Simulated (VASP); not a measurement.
Input of a VASP 6.6.1 run:

File INCAR:

```
PREC = Accurate
ENCUT = 600
EDIFF = 1E-8
ISMEAR = -1
SIGMA = 0.05
LREAL = F
LASPH = T
NELM = 60
ALGO = Normal
ISIF = 3
LWAVE = F
LCHARG = F
GGA = PS
NBANDS = 18
IBRION = 6
NFREE = 2
POTIM = 0.015
NSW = 1
```

KPOINTS

```
regular mesh
0
Gamma
  8 8 4
```

File POSCAR:

```
Sc
1.0
    3.3090000000      0.0000000000      0.0000000000
   -1.6545000000      2.8656780611      0.0000000000
    0.0000000000      0.0000000000      5.2733000000
Sc
2
Direct
    0.6666666667      0.3333333333      0.7500000000
    0.3333333333      0.6666666667      0.2500000000
```

Potentials or basis: VASP PAW PBE potentials, release 64 (Sc_sv).

Command:

```console
$ cat potpaw_PBE.64/Sc_sv/POTCAR > POTCAR
$ mpirun -np 1 vasp_std > vasp.out
```

(1) What does it give for the Voigt bulk modulus?

(2) Predict the highest phonon frequency at Γ.

Results:

(1) 48 GPa.

(2) 203 cm⁻¹.

Pressure term: the pressures along x, y and z are −2.2, −2.2 and −4.1 GPa, from the first "in kB" line of OUTCAR. By the convention of its IBRION = 6 tables, VASP leaves the pressure out of the nine constants of the upper-left block (C11, C12, …, C33). The slopes of stress against strain, which give the moduli and decide stability, include it. So each of those nine had the mean of the pressures along its two axes added, and the others, such as C44, are unchanged. For a stress that isn't hydrostatic this is approximate, and the constants may still be off by about 1.9 GPa. That makes C11 97 GPa in place of 99, and the Voigt bulk modulus 48 GPa in place of 51.

Caveat: the cell is under stress, which shifts elastic constants; the PAW data sets were made with another functional, which shifts forces and pressure a little.

The PBEsol elastic-constant run behind this (2 atoms in its input) took 5.6 min on one MPI rank of Intel Xeon 6975P-C (Granite Rapids). The host was shared, so the time is rough.
